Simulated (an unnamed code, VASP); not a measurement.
# Sc: VASP beside the unnamed code

The input INCAR:

```
SYSTEM = Sc
  ALGO = Normal
  EDIFF = 1E-6
  ENCUT = 520
  GGA = PE
  ISIF = 2
  ISMEAR = -1
  LASPH = .TRUE.
  LCHARG = .TRUE.
  LELF = .TRUE.
  LREAL = .FALSE.
  LVHAR = .TRUE.
  LWAVE = .FALSE.
  NBANDS = 18
  NELM = 100
  PREC = Accurate
  SIGMA = 0.08
```

File KPOINTS:

```
k-points
0
G
  12 12 12
  0 0 0
```

The input POSCAR:

```
Sc
1.0
    0.0000000000      3.2670260426      3.2670260426
    3.2670260426      0.0000000000      3.2670260426
    3.2670260426      3.2670260426      0.0000000000
Sc
2
Direct
   -0.1250000000     -0.1250000000     -0.1250000000
    0.1250000000      0.1250000000      0.1250000000
```

Input for the unnamed code:

```yaml
crystal:
  lattice:
    - [0.0, 3.2670260426, 3.2670260426]
    - [3.2670260426, 0.0, 3.2670260426]
    - [3.2670260426, 3.2670260426, 0.0]
  atoms:
    - { symbol: Sc, position: [-0.125, -0.125, -0.125] }
    - { symbol: Sc, position: [0.125, 0.125, 0.125] }
kpoints:
  mp_grid: { grid: [12, 12, 12] }
scf:
  occupations: { method: fermi_dirac, width: 0.08 }
hamiltonian:
  xc: pbe
  pseudopotentials: { kind: nc }
output:
  forces: true
  stress: true
  eigenvalues: true
```

Change from the starting cell: volume scaled by 1, norm-conserving files.

Alike in both runs: task single point; functional PBE; k mesh 12 × 12 × 12; occupations fermi-dirac, width 0.08 eV; no spin polarisation.

```csv
,VASP,unnamed code
version,VASP 6.6.1,unnamed code
potentials or method,"VASP PAW PBE potentials, release 64 (Sc_sv)",scalar-relativistic
plane-wave cutoff (eV),520,1061
valence electrons in the cell,22,22
```

|  | VASP | unnamed code | unnamed code less VASP |
| --- | --- | --- | --- |
| pressure (GPa) | 0.0 | 0.0 | -0.01 |

Cost of the runs:

- unnamed code: 6.8 s of wall time on 1 thread of an Intel Xeon 6975P-C (Granite Rapids), started by `dft run input.yaml --threads 1 --pin off --max-ram 2048MiB --backend cpu --events-out ev --progress --plain --runs-dir out`.

Each time is that of a single run on a shared host, so it is rough. A time includes anything else that the run computed. The unnamed code was a development build. These times show the scale of the cost.
